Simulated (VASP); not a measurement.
A run of VASP 6.6.1 is set up as follows.

File INCAR:

```
SYSTEM = ZnS
PREC = Accurate ; ENCUT = 500
EDIFF = 1E-6 ; ISMEAR = 0
SIGMA = 0.01 ; LREAL = .False.
LASPH = .True. ; NELM = 120
ALGO = Normal ; ISIF = 2
LWAVE = .False. ; LCHARG = .False.
GGA = CA ; NBANDS = 16
GGA_COMPAT = .False.
```

The input KPOINTS:

```
regular mesh
0
Gamma
  6 6 6
  0 0 0
```

Contents of POSCAR:

```
ZnS
1.0
    0.0000000000      2.6468416657      2.6468416657
    2.6468416657      0.0000000000      2.6468416657
    2.6468416657      2.6468416657      0.0000000000
Zn S
1 1
Direct
    0.2500000000      0.2500000000      0.2500000000
    0.0000000000      0.0000000000      0.0000000000
```

Potentials or basis: VASP PAW LDA potentials, release 64 (Zn, S).

The run is started by

```sh
$ cat potpaw_LDA.64/Zn/POTCAR potpaw_LDA.64/S/POTCAR > POTCAR
$ mpirun -np 1 vasp_std > vasp.out
```

(1) Predict the pressure.

(2) Predict the band gap on the k mesh.

Results:

(1) 0.4 GPa.

(2) 2.17 eV.

**Experimental background.**

From “Electronic, vibrational, and thermodynamic properties of ZnS (zincblende and rocksalt structure)”, 2009, arxiv:0911.5022, for a bulk crystal of ZnS at 19 K: band gap 3.85 eV (direct).

A measured gap of ZnS is 3.85 eV (direct; 19 K; quoted in “Electronic, vibrational, and thermodynamic properties of ZnS (zincblende and rocksalt structure)”, 2009, arxiv:0911.5022); the calculated 2.17 eV misses it by -1.68 eV. The value is that of LDA, without temperature or zero-point motion. Semilocal functionals fall short of measured gaps as a rule.

The LDA single point behind this (2 atoms in its input) took 7.9 s of wall time on one MPI rank of Intel Xeon 8481C. The host was shared with other jobs.
